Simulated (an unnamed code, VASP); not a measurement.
Given: the input of a run of the unnamed code on LiMg6Mo.

input.yaml

```yaml
crystal:
  lattice:
    - [4.339372, 0.0, 0.0]
    - [0.0, 4.255142, 4.368713]
    - [0.0, -4.255142, 4.368713]
  atoms:
    - { symbol: Mo, position: [0.0, 0.122635, 0.122635] }
    - { symbol: Mg, position: [0.5, 0.354082, 0.354082] }
    - { symbol: Mg, position: [0.5, 0.892972, 0.892972] }
    - { symbol: Mg, position: [0.5, 0.367441, 0.880488] }
    - { symbol: Mg, position: [0.5, 0.880488, 0.367441] }
    - { symbol: Mg, position: [0.0, 0.128285, 0.622593] }
    - { symbol: Mg, position: [0.0, 0.622593, 0.128285] }
    - { symbol: Li, position: [0.0, 0.631508, 0.631508] }
hamiltonian:
  xc: pbe
  pseudopotentials: { kind: paw }
kpoints:
  mp_grid: { grid: [6, 5, 5] }
scf:
  occupations: { method: fermi_dirac, width: 0.05 }
output:
  forces: true
  stress: true
  eigenvalues: true
```

Potentials or basis: unnamed-code PAW.

Launch:

```console
$ dft run input.yaml --threads 4 --pin off --max-ram 10240MiB --backend cpu --events-out ev --progress --plain --runs-dir out
```

Translate it to VASP 6.6.1. Potentials there: VASP PAW PBE potentials, release 64 (Mo_sv, Mg, Li_sv).

As run (the cutoff follows the program's own potentials):

Contents of INCAR:

```
SYSTEM = LiMg6Mo
PREC = Accurate ; ENCUT = 520
EDIFF = 1E-6 ; ISMEAR = -1
SIGMA = 0.05 ; LREAL = .FALSE.
LASPH = .TRUE. ; NELM = 80
ALGO = Fast ; ISIF = 2
LWAVE = .FALSE. ; LCHARG = .TRUE.
GGA = PE ; LELF = .TRUE.
LVHAR = .TRUE. ; NBANDS = 24
```

KPOINTS

```
Automatic mesh
0
G
  6 5 5
  0 0 0
```

POSCAR

```
LiMg6Mo
1.0
    4.3393720000      0.0000000000      0.0000000000
    0.0000000000      4.2551420000      4.3687130000
    0.0000000000     -4.2551420000      4.3687130000
Mo Mg Li
1 6 1
Direct
    0.0000000000      0.1226350000      0.1226350000
    0.5000000000      0.3540820000      0.3540820000
    0.5000000000      0.8929720000      0.8929720000
    0.5000000000      0.3674410000      0.8804880000
    0.5000000000      0.8804880000      0.3674410000
    0.0000000000      0.1282850000      0.6225930000
    0.0000000000      0.6225930000      0.1282850000
    0.0000000000      0.6315080000      0.6315080000
```

Potentials or basis: VASP PAW PBE potentials, release 64 (Mo_sv, Mg, Li_sv).

Command:

```bash
$ cat potpaw_PBE.64/Mo_sv/POTCAR potpaw_PBE.64/Mg/POTCAR potpaw_PBE.64/Li_sv/POTCAR > POTCAR
$ mpirun -np 1 vasp_std > vasp.out
```

Both were run:

|  | VASP | unnamed code | unnamed code less VASP |
| --- | --- | --- | --- |
| gap on the k mesh at the Fermi level (eV) | none | none | - |
| rms of the force components (eV/Å) | 0.023 | 0.022 | -0.0001 |

Atom by atom the forces differ by 0.000 eV/Å (rms over components). A gap of «none» marks a metal or a gap that the smearing closes. The functional is the same, so the differences come from potentials, cutoffs and numerics. VASP's potentials hold 29 valence electrons a cell and the unnamed code's 77, so a difference there can come from the potentials and not from the codes.

Noted on VASP's run: the cutoff is under 1.25 times that of the potentials, so the pressure is a little rough.

Time and hardware:

|  | unnamed code | VASP |
| --- | --- | --- |
| wall time | 2.4 s | not given |
| run on | 4 threads | 1 core |
| processor | Intel Xeon Platinum 8488C (Sapphire Rapids) | Intel Xeon Platinum 8175M (Skylake/Cascade Lake) |
| launch command | `dft run input.yaml --threads 4 --pin off --max-ram 10240MiB --backend cpu --events-out ev --progress --plain --runs-dir out` | `mpirun -np 1 vasp_std > vasp.out` |

Each time is that of a single run on a host shared with other jobs, which can slow it. A run may also have computed things that aren't shown. The unnamed code was a development build. These times show the scale of the cost.
